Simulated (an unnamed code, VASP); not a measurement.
# Two plane-wave programs on ZnS3

File INCAR:

```
PREC = Accurate
ENCUT = 600
EDIFF = 1E-6
ISMEAR = 0
SIGMA = 0.1
LREAL = F
LASPH = T
NELM = 60
ALGO = Normal
ISIF = 3
LWAVE = F
LCHARG = F
GGA = PE
IBRION = 2
NSW = 90
EDIFFG = -0.04
```

File KPOINTS:

```
regular mesh
0
Gamma
  4 4 4
```

File POSCAR:

```
ZnS3
1.0
    0.0000000000      3.4969463200      3.4969463200
    3.4969463200      0.0000000000      3.4969463200
    3.4969463200      3.4969463200      0.0000000000
Zn S
1 3
Direct
    0.0000000000      0.0000000000      0.0000000000
    0.5000000000      0.5000000000      0.5000000000
    0.2500000000      0.2500000000      0.2500000000
    0.7500000000      0.7500000000      0.7500000000
```

Input for the unnamed code:

```yaml
crystal:
  lattice:
    - [0.0, 3.49694632, 3.49694632]
    - [3.49694632, 0.0, 3.49694632]
    - [3.49694632, 3.49694632, 0.0]
  atoms:
    - { symbol: Zn, position: [0.0, 0.0, 0.0] }
    - { symbol: S, position: [0.5, 0.5, 0.5] }
    - { symbol: S, position: [0.25, 0.25, 0.25] }
    - { symbol: S, position: [0.75, 0.75, 0.75] }
basis:
  ecutwfc: 420
kpoints:
  mp_grid: { grid: [4, 4, 4] }
hamiltonian:
  xc: pbe
scf:
  occupations: { method: gaussian, width: 0.1 }
  lower_state_search: "off"
output:
  forces: true
  stress: true
  eigenvalues: true
relax:
  adjacent_minimum: "off"
  f_tol: 0.04
  max_steps: 70
  cell: { stress_tol: 0.4 }
```

Alike in both runs: task relaxation of cell and atoms; functional PBE; k mesh 4 × 4 × 4; occupations gaussian, width 0.1 eV; no spin polarisation.

|  | VASP | unnamed code |
| --- | --- | --- |
| version | VASP 6.6.1 | unnamed code |
| potentials or method | VASP PAW PBE potentials, release 64 (Zn, S), cutoff 600 eV | scalar-relativistic, plane waves, PAW |
| valence electrons in the cell | 30 | 30 |

```csv
,VASP,unnamed code,unnamed code less VASP
"gap on the k mesh at the Fermi level, each at its own relaxed structure (eV)",none,none,-
relaxed volume (Å³/atom),15.98,15.94,-0.040
relaxed cell length with the largest relative difference (Å),4.488,4.484,-0.0037
```

A gap of «none» marks a metal or a gap that the smearing closes.

The k mesh is coarse, so the values compare programs but aren't converged. Noted on VASP's run: the volume moved by over 15 %.

Cost of the runs:

|  | unnamed code | VASP |
| --- | --- | --- |
| wall time | 6.3 s | not given |
| run on | 1 thread | 1 core |
| processor | Intel Xeon at 2.7 GHz | Intel Xeon 8259CL |
| launch command | `dft run input.yaml --threads 1 --pin off --max-ram 2560MiB --backend cpu --events-out ev --progress --plain --runs-dir out` | `mpirun -np 1 vasp_std > vasp.out` |

Each time is that of a single run on a host shared with other jobs, which can slow it. The unnamed code's time covers its whole relaxation, of 5 steps. The unnamed code was a development build. These times show the scale of the cost.
